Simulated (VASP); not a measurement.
A run of VASP 6.6.1 is set up as follows.

Contents of INCAR:

```
PREC     = Accurate       # precision mode
ENCUT    = 500            # plane-wave cutoff, eV
EDIFF    = 1E-6           # SCF threshold, eV
ISMEAR   = 0              # smearing method
SIGMA    = 0.1            # smearing width, eV
LREAL    = F              # projectors in reciprocal space
LASPH    = T              # aspherical terms in the spheres
NELM     = 200            # most SCF steps
ALGO     = Normal         # electronic algorithm
ISIF     = 2              # what is computed and relaxed
LWAVE    = F              # write WAVECAR
LCHARG   = F              # write CHGCAR
GGA      = PE             # functional
NBANDS   = 24             # bands
GGA_COMPAT= F            
LMAXMIX  = 6              # l up to which the mixer works
```

The input KPOINTS:

```
regular mesh
0
Gamma
  7 7 7
```

POSCAR

```
LaB6
1.0
    4.0721394539      0.0000000000      0.0000000000
    0.0000000000      4.0721394539      0.0000000000
    0.0000000000      0.0000000000      4.0721394539
La B
1 6
Direct
    0.0000000000      0.0000000000      0.0000000000
    0.1975000000      0.5000000000      0.5000000000
    0.5000000000      0.1975000000      0.5000000000
    0.8025000000      0.5000000000      0.5000000000
    0.5000000000      0.8025000000      0.5000000000
    0.5000000000      0.5000000000      0.1975000000
    0.5000000000      0.5000000000      0.8025000000
```

Potentials or basis: VASP PAW PBE potentials, release 64 (La, B).

Launch:

```console
$ cat potpaw_PBE.64/La/POTCAR potpaw_PBE.64/B/POTCAR > POTCAR
$ mpirun -np 1 vasp_std > vasp.out
```

Task: Predict the pressure.

Result: 11.5 GPa.

Task: Estimate the largest force.

Result: 0.428 eV/Å.

Task: What does it give for the band gap on the k mesh?

Result: Zero (an odd number of electrons rules out a gap without spin polarisation).

Forces on the atoms (eV/Å):
```
La   0.000  0.000  0.000
B    0.428  0.000  0.000
B    0.000  0.428  0.000
B   -0.428  0.000  0.000
B    0.000 -0.428  0.000
B    0.000  0.000  0.428
B    0.000  0.000 -0.428
```

Caveat: the cell stands under pressure; spin-orbit coupling is left out, which moves the levels of the heavy elements; an odd number of electrons without spin polarisation forces a metal; a magnetic or distorted state may lie lower.

Run time: the PBE single point behind this (7 atoms in its input) took 39 s of wall time on one MPI rank of Intel Xeon (Emerald Rapids). The host was shared with other jobs.
